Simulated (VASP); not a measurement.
A run of VASP 6.6.1 is set up as follows.

File INCAR:

```
PREC = Accurate
ENCUT = 400
EDIFF = 1E-6
ISMEAR = 0
SIGMA = 0.05
LREAL = F
LASPH = T
NELM = 120
ALGO = Normal
ISIF = 2
LWAVE = F
LCHARG = F
LDIPOL = T
IDIPOL = 3
DIPOL = 0.5 0.5 0.407
GGA = PE
IVDW = 12
NBANDS = 16
GGA_COMPAT = F
NELMDL = -8
```

File KPOINTS:

```
regular mesh
0
Gamma
  9 9 1
```

POSCAR

```
AlAs
1.0
    4.0381638309      0.0000000000      0.0000000000
   -2.0190819154      3.4971524622      0.0000000000
    0.0000000000      0.0000000000     18.4172773539
Al As
2 2
Direct
    0.3333333333      0.6666666667      0.2692384212
    0.8888888889      0.1111111111      0.5694260423
    0.6666666667      0.3333333333      0.2443357894
    1.2222222222     -0.2222222222      0.5445234105
```

Potentials or basis: VASP PAW PBE potentials, release 64 (Al, As).

Command:

```bash
$ cat potpaw_PBE.64/Al/POTCAR potpaw_PBE.64/As/POTCAR > POTCAR
$ mpirun -np 1 vasp_std > vasp.out
```

Question: What does it give for the dispersion energy per atom?

Answer: -0.150 eV.

Question: What does it give for the largest force?

Answer: 0.047 eV/Å.

Question: Predict the band gap on the k mesh.

Answer: 0.96 eV (least direct gap 1.30 eV).

Forces in eV/Å, atoms in the order of the input:
```
Al  -0.002  0.001  0.047
Al  -0.002  0.001 -0.020
As   0.000  0.000  0.019
As   0.004 -0.003 -0.046
```

Caveat: the cell differs from its parent crystal (layers slid over each other).

Cost: the PBE+D3(BJ) single point behind this (4 atoms in its input) took 1.7 min on one MPI rank of Intel Xeon 8481C. The host was shared with other jobs, which can slow a run.
